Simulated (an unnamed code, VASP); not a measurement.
## One calculation of BN, two programs

File INCAR:

```
  PREC = Accurate
  ENCUT = 520
  EDIFF = 1E-6
  ISMEAR = 0
  SIGMA = 0.05
  LREAL = F
  LASPH = T
  NELM = 80
  ALGO = Normal
  ISIF = 2
  LWAVE = F
  LCHARG = T
  LELF = T
  LVHAR = T
  NBANDS = 16
```

File KPOINTS:

```
Automatic mesh
0
Gamma
  12 12 4
```

The input POSCAR:

```
BN
1.0
    2.5279373046      0.0000000000      0.0000000000
   -1.2639686523      2.1892579249      0.0000000000
    0.0000000000      0.0000000000      5.9917169993
B N
2 2
Direct
    0.3333333333      0.6666666667      0.2500000000
    0.6666666667      0.3333333333      0.7500000000
    0.3333333333      0.6666666667      0.7500000000
    0.6666666667      0.3333333333      0.2500000000
```

Input for the unnamed code:

```yaml
crystal:
  lattice:
    - [2.5279373046, 0.0, 0.0]
    - [-1.2639686523, 2.1892579249, 0.0]
    - [0.0, 0.0, 5.9917169993]
  atoms:
    - { symbol: B, position: [0.3333333333, 0.6666666667, 0.25] }
    - { symbol: B, position: [0.6666666667, 0.3333333333, 0.75] }
    - { symbol: "N", position: [0.3333333333, 0.6666666667, 0.75] }
    - { symbol: "N", position: [0.6666666667, 0.3333333333, 0.25] }
basis:
  ecutwfc: 520.0
kpoints:
  mp_grid: { grid: [12, 12, 4] }
hamiltonian:
  xc: lda
  pseudopotentials: { kind: paw, paw: { folder: soft_1 } }
scf:
  occupations: { method: gaussian, width: 0.05 }
output:
  forces: true
  stress: true
  eigenvalues: true
```

Alike in both runs: task single point; functional LDA; k mesh 12 × 12 × 4; occupations gaussian, width 0.05 eV; no spin polarisation.

|  | VASP | unnamed code |
| --- | --- | --- |
| version | VASP 6.6.1 | unnamed code |
| potentials or method | VASP PAW LDA potentials, release 64 (B, N), cutoff 520 eV | scalar-relativistic, plane waves, PAW |
| valence electrons in the cell | 16 | 16 |

The unnamed code gave:

```
gap on the k mesh at the Fermi level (eV)                     : 3.87
least direct gap on the mesh (eV)                             : 4.13
pressure (GPa)                                                : -10.7
traceless stress, the component that is largest in VASP (GPa) : 14.04
```

Task: Estimate VASP's values.

Result: gap on the k mesh at the Fermi level (eV): 3.86; least direct gap on the mesh (eV): 4.12; pressure (GPa): -10.1; traceless stress, the component that is largest in VASP (GPa): 13.24.

LDA's correlation is that of Perdew and Zunger in VASP and of Perdew and Wang (1992) in the unnamed code.

How long it took:

- unnamed code: 1.1 s of wall time on 1 thread of an Intel Xeon 6975P-C (Granite Rapids), started by `dft run input.yaml --threads 1 --pin off --max-ram 2048MiB --backend cpu --events-out ev --progress --plain --runs-dir out`.

Each run was timed once on a shared host, so it is rough. A run may also have computed things that aren't shown. The unnamed code was a development build. These times show the scale of the cost.
